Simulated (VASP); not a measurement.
# Mg (P6_3/mmc) in VASP: single point with PBEsol+D4

Aim: the single point of Mg with PBEsol+D4.

Program: VASP 6.6.1. These are calculated values, not measurements. Logs are shortened: lines on timing, memory, paths and dates and some standing lists are left out, and cuts for length are marked.

### Step 1. The cell of the first run

The structure is hexagonal, space group P6_3/mmc (No. 194). Conventional cell: a = 3.180 Å, b = 3.180 Å, c = 5.094 Å, α = 90.00°, β = 90.00°, γ = 120.00°. Mg (site symmetry -6m2) has 12 Mg at 3.14 to 3.18 Å within 4.1 Å.

### Step 2. Single point, PBEsol+D4

INCAR

```
  PREC = Accurate
  ENCUT = 600
  EDIFF = 1E-6
  ISMEAR = 0
  SIGMA = 0.1
  LREAL = F
  LASPH = T
  NELM = 120
  ALGO = Normal
  ISIF = 2
  LWAVE = F
  LCHARG = F
  GGA = PS
  IVDW = 13
  NBANDS = 9
  GGA_COMPAT = F
```

KPOINTS

```
Automatic mesh
0
Gamma
  15 15 8
```

POSCAR

```
Mg
1.0
    3.1797427017      0.0000000000      0.0000000000
   -1.5898713508      2.7537379571      0.0000000000
    0.0000000000      0.0000000000      5.0936596032
Mg
2
Direct
    0.3333333333      0.6666666667      0.2500000000
    0.6666666667      0.3333333333      0.7500000000
```

Potentials or basis: VASP PAW PBE potentials, release 64 (Mg).

Run with:

```sh
$ cat potpaw_PBE.64/Mg/POTCAR > POTCAR
$ mpirun -np 1 vasp_std > vasp.out
```

OUTCAR:

```text
PREC = Accurate
   ENCUT = 600
   EDIFF = 1E-6
   ISMEAR = 0
   LREAL = F
   LASPH = T
   NELM = 120
   ISIF = 2
   GGA = PS
   IVDW = 13

 ion  position               nearest neighbor table
   1  0.333  0.667  0.250-   2 3.14   2 3.14   2 3.14   2 3.14   2 3.14   2 3.14
   2  0.667  0.333  0.750-   1 3.14   1 3.14   1 3.14   1 3.14   1 3.14   1 3.14

  LATTYP: Found a hexagonal cell.
 ALAT       =     3.1797427017
 C/A-ratio  =     1.6019093622

  Lattice vectors:

 A1 = (   3.1797427017,   0.0000000000,   0.0000000000)
 A2 = (  -1.5898713508,   2.7537379571,   0.0000000000)
 A3 = (   0.0000000000,   0.0000000000,   5.0936596032)

Analysis of symmetry for initial positions (statically):
=====================================================================
 Subroutine PRICEL returns:
 Original cell was already a primitive cell.

 Routine SETGRP: Setting up the symmetry group for a
 hexagonal supercell.

 Subroutine GETGRP returns: Found 24 space group operations
 (whereof 12 operations were pure point group operations)
 out of a pool of 24 trial point group operations.

The static configuration has the point symmetry D_3d.
 The point group associated with its full space group is D_6h.

Analysis of symmetry for dynamics (positions and initial velocities):
=====================================================================
 Subroutine PRICEL returns:
 Original cell was already a primitive cell.

 Routine SETGRP: Setting up the symmetry group for a
 hexagonal supercell.

 Subroutine GETGRP returns: Found 24 space group operations
 (whereof 12 operations were pure point group operations)
 out of a pool of 24 trial point group operations.

The dynamic configuration has the point symmetry D_3d.
 The point group associated with its full space group is D_6h.

 Subroutine INISYM returns: Found 24 space group operations
 (whereof 12 operations are pure point group operations),
 and found     1 'primitive' translations

----------------------------------------------------------------------------------------

                                     Primitive cell

  volume of cell :      44.6010

  direct lattice vectors                    reciprocal lattice vectors
     3.179742702  0.000000000  0.000000000     0.314490855  0.181571380  0.000000000
    -1.589871351  2.753737957  0.000000000     0.000000000  0.363142759  0.000000000
     0.000000000  0.000000000  5.093659603     0.000000000  0.000000000  0.196322502

  length of vectors
     3.179742702  3.179742702  5.093659603     0.363142759  0.363142759  0.196322502

  position of ions in fractional coordinates (direct lattice)
     0.333333333  0.666666667  0.250000000
     0.666666667  0.333333333  0.750000000

  ion indices of the primitive-cell ions
   primitive index   ion index
                 1           1
                 2           2

----------------------------------------------------------------------------------------

 KPOINTS: Automatic mesh

Automatic generation of k-mesh.
 Grid dimensions read from file:
 generate k-points for:   15   15    8

 Generating k-lattice:

  Cartesian coordinates                     Fractional coordinates (reciprocal lattice)
     0.020966057  0.012104759  0.000000000     0.066666667  0.000000000  0.000000000
     0.000000000  0.024209517  0.000000000     0.000000000  0.066666667  0.000000000
     0.000000000  0.000000000  0.024540313     0.000000000  0.000000000  0.125000000

  Length of vectors
     0.024209517  0.024209517  0.024540313

  Shift w.r.t. Gamma in fractional coordinates (k-lattice)
     0.000000000  0.000000000  0.000000000

 Subroutine IBZKPT returns following result:
 ===========================================

 Found    135 irreducible k-points:

 Following reciprocal coordinates:
            Coordinates               Weight
  0.000000  0.000000  0.000000      1.000000
  0.066667 -0.000000  0.000000      6.000000
  0.133333 -0.000000  0.000000      6.000000
  0.200000 -0.000000  0.000000      6.000000
  0.266667 -0.000000  0.000000      6.000000
  0.333333  0.000000  0.000000      6.000000
[... 16 lines left out ...]
  0.333333  0.200000  0.000000     12.000000
  0.400000  0.200000  0.000000      6.000000
 [... further k-points ...]
   k-points           NKPTS =    135   k-points in BZ     NKDIM =    135   number of bands    NBANDS=      9
   number of dos      NEDOS =    301   number of ions     NIONS =      2
   total plane-waves  NPLWV =  32928
   dimension x,y,z NGX =    28 NGY =   28 NGZ =   42
   dimension x,y,z NGXF=    56 NGYF=   56 NGZF=   84
   ions per type =               2
   NGX,Y,Z   is equivalent  to a cutoff of  14.64, 14.64, 13.71 a.u.
   NGXF,Y,Z  is equivalent  to a cutoff of  29.28, 29.28, 27.42 a.u.
 SYSTEM =  unknown system
   PREC   = accura    normal or accurate (medium, high low for compatibility)
   ISTART =      0    job   : 0-new  1-cont  2-samecut
   ICHARG =      2    charge: 1-file 2-atom 10-const
   ISPIN  =      1    spin polarized calculation?
   LNONCOLLINEAR =      F non collinear calculations
   LSORBIT =      F    spin-orbit coupling
   LASPH  =      T    aspherical Exc in radial PAW
   ENCUT  =  600.0 eV  44.10 Ry    6.64 a.u.   6.35  6.35 10.17*2*pi/ulx,y,z
   NELM   =    120;   NELMIN=  2; NELMDL= -5     # of ELM steps
   EDIFF  = 0.1E-05   stopping-criterion for ELM
   LREAL  =      F    real-space projection
   EDIFFG = 0.1E-04   stopping-criterion for IOM
   NSW    =      0    number of steps for IOM
   IBRION =     -1    ionic relax: 0-MD 1-quasi-New 2-CG
   NFREE  =      0    steps in history (QN), initial steepest desc. (CG)
   ISIF   =      2    stress and relaxation
   ISYM   =      2    0-nonsym 1-usesym 2-fastsym
   POTIM  = 0.5000    time-step for ionic-motion
   TEBEG  =    0.0;   TEEND  =   0.0 temperature during run
   PSTRESS=    0.0 pullay stress
   NELECT =       4.0000    total number of electrons
   NUPDOWN=      -1.0000    fix difference up-down
   EMIN   =  10.00;   EMAX   =-10.00  energy-range for DOS
   EFERMI =   0.00;   METHOD = LEGACY
   ISMEAR =     0;   SIGMA  =   0.10  broadening in eV -4-tet -1-fermi 0-gaus
   EFERMI_NEDOS =   21; number of points for ismear=-14 and -15
   IALGO  =     38    algorithm
   IMIX   =      4    mixing-type and parameters
     AMIX     =   0.40;   BMIX     =  1.00
     AMIX_MAG =   1.60;   BMIX_MAG =  1.00
  volume/ion in A,a.u.               =      22.30       150.49
  Fermi-wavevector in a.u.,A,eV,Ry     =   0.732791  1.384774  7.306088  0.536982
  Thomas-Fermi vector in A             =   1.825341
   LORBIT       =      0    0 simple, 1 ext, 2 COOP (PROOUT), +10 PAW based schemes
   GGA     = PS    functional components
   LHFCALC =     F    Hartree Fock is set to
   AEXX    =    0.0000 exact exchange contribution
   IVDW    =    13    specifies the selected vdW correction
   LEPSILON=     F    determine dielectric tensor
   LRPA    =     F    only Hartree local field effects (RPA)
 non-spin polarized calculation
 Gauss-broadening in eV      SIGMA  =   0.10
  energy-cutoff  :      600.00
  volume of cell :       44.60
 maximum number of plane-waves:      1508
 NGX is ok and might be reduce to    28

 number of electron       4.0000000 magnetization

 Free energy of the ion-electron system (eV)
  ---------------------------------------------------
  ext. energy  EPLUGINS =         0.00000000
  ---------------------------------------------------
  free energy    TOTEN  =        -3.44968820 eV

  energy without entropy =       -3.44495290  energy(sigma->0) =       -3.44732055

 E-fermi :   2.7412     XC(G=0):  -8.6249

 val. band max:        2.7162801979   @ k =   0.3333   0.1333   0.1250
 cond. band min:       2.7495647844   @ k =   0.2667   0.2667   0.2500
 fundamental gap:      0.0332845866
 Fermi energy:         2.7411559516

 k-point     1 :       0.0000    0.0000    0.0000
  band No.  band energies     occupation
      1      -4.3109      2.00000
      2       1.0826      2.00000
      3       1.6333      2.00000
      4      13.6946      0.00000
      5      13.6946      0.00000
      6      13.8393      0.00000
      7      13.8393      0.00000
      8      14.7894      0.00000
      9      16.3054      0.00000

 k-point     2 :       0.0667   -0.0000    0.0000
  band No.  band energies     occupation
      1      -4.2225      2.00000
      2       1.1630      2.00000
      3       1.7189      2.00000
      4      11.9408      0.00000
      5      12.7365      0.00000
      6      13.5645      0.00000
      7      14.9215      0.00000
      8      15.6328      0.00000
      9      16.6815      0.00000

 k-point     3 :       0.1333   -0.0000    0.0000
  band No.  band energies     occupation
      1      -3.9578      2.00000
      2       1.4042      2.00000
      3       1.9733      2.00000
      4       9.8834      0.00000
      5      11.8533      0.00000
      6      12.6105      0.00000
      7      14.7015      0.00000
      8      15.4552      0.00000
      9      16.0447      0.00000

 k-point     4 :       0.2000   -0.0000    0.0000
  band No.  band energies     occupation
      1      -3.5182      2.00000
      2       1.8065      2.00000
      3       2.3880      2.00000
      4       7.9160      0.00000
      5      11.1171      0.00000
      6      11.5986      0.00000
      7      12.7369      0.00000
      8      14.1460      0.00000
      9      15.7293      0.00000

 k-point     5 :       0.2667   -0.0000    0.0000
  band No.  band energies     occupation
      1      -2.9063      2.00000
      2       2.3703      2.00000
      3       2.9345      0.00626
      4       6.1060      0.00000
      5      10.5290      0.00000
      6      10.5382      0.00000
      7      10.8905      0.00000
      8      12.9246      0.00000
      9      15.0679      0.00000

 k-point     6 :       0.3333    0.0000    0.0000
  band No.  band energies     occupation
      1      -2.1256      2.00000
      2       3.0960      0.00000
      3       3.3871      0.00000
      4       4.6848      0.00000
      5       9.1913      0.00000
      6       9.3846      0.00000
      7      10.0888      0.00000
      8      12.0213      0.00000
      9      14.5651      0.00000
[... 169 lines left out ...]
 k-point    21 :       0.2000    0.2000    0.0000
  band No.  band energies     occupation
      1      -1.9530      2.00000
      2       3.2574      0.00000
      3       3.6796      0.00000
      4       5.5039      0.00000
      5       6.1564      0.00000
      6      10.2758      0.00000
      7      10.9242      0.00000
      8      11.2037      0.00000
      9      12.1577      0.00000

 k-point    22 :       0.2667    0.2000    0.0000
  band No.  band energies     occupation
      1      -1.0952      2.00000
      2       3.6419      0.00000
      3       4.0641      0.00000
      4       4.6162      0.00000
      5       5.8385      0.00000
      6       8.9030      0.00000
      7      10.0183      0.00000
      8      10.2644      0.00000
      9      11.5205      0.00000

 k-point    23 :       0.3333    0.2000    0.0000
  band No.  band energies     occupation
      1      -0.0776      2.00000
      2       2.3869      2.00000
      3       4.6290      0.00000
      4       5.0292      0.00000
      5       6.2223      0.00000
      6       7.4801      0.00000
      7       8.8061      0.00000
      8       9.9838      0.00000
      9      11.2338      0.00000

 k-point    24 :       0.4000    0.2000    0.0000
  band No.  band energies     occupation
      1       1.0717      2.00000
      2       1.1100      2.00000
      3       4.6261      0.00000
      4       5.9965      0.00000
      5       6.3551      0.00000
      6       6.6836      0.00000
      7       8.1159      0.00000
      8       9.8950      0.00000
      9      11.1447      0.00000

 [... further k-points ...]

------------------------ aborting loop because EDIFF is reached ----------------------------------------

  DFT-D4 for vdW energy calculation

  Edisp (eV):   -0.08993

  FORCE on cell =-STRESS in cart. coord.  units (eV):
  Direction    XX          YY          ZZ          XY          YZ          ZX
  --------------------------------------------------------------------------------------
  -------------------------------------------------------------------------------------
  Total      -0.00871    -0.00871    -0.01031    -0.00000    -0.00000     0.00000
  in kB      -0.31287    -0.31287    -0.37033    -0.00000    -0.00000     0.00000
  external pressure =       -0.33 kB  Pullay stress =        0.00 kB

 VOLUME and BASIS-vectors are now :
 -----------------------------------------------------------------------------
  energy-cutoff  :      600.00
  volume of cell :       44.60
      direct lattice vectors                 reciprocal lattice vectors
     3.179742702  0.000000000  0.000000000     0.314490855  0.181571380  0.000000000
    -1.589871351  2.753737957  0.000000000     0.000000000  0.363142759  0.000000000
     0.000000000  0.000000000  5.093659603     0.000000000  0.000000000  0.196322502

 POSITION                                       TOTAL-FORCE (eV/Angst)
 -----------------------------------------------------------------------------------
     -0.00000      1.83583      1.27341         0.000000     -0.000000      0.000000
      1.58987      0.91791      3.82024        -0.000000      0.000000      0.000000
 -----------------------------------------------------------------------------------
    total drift:                               -0.000000      0.000000     -0.000000

  FREE ENERGIE OF THE ION-ELECTRON SYSTEM (eV)
  ---------------------------------------------------
  free  energy   TOTEN  =        -3.5396144280 eV

  energy  without entropy=       -3.5348791297  energy(sigma->0) =       -3.53724678
```

Run time: 49 s. Hardware: 1 thread of Intel Xeon 8481C, shared host; peak memory 0.21 GiB.

What came out:

```yaml
Free_energy: -3.5396 eV
Pressure: 0.0 GPa
Band_gap_on_the_k_mesh: zero (bands 2 and 3 overlap by 2.01 eV)
Dispersion_energy_per_atom: -0.045 eV
```

Caveat: the PAW data sets were made with another functional, which shifts forces and pressure a little.

The gap in the log of VASP goes by the Fermi energy; the results here count the filled bands.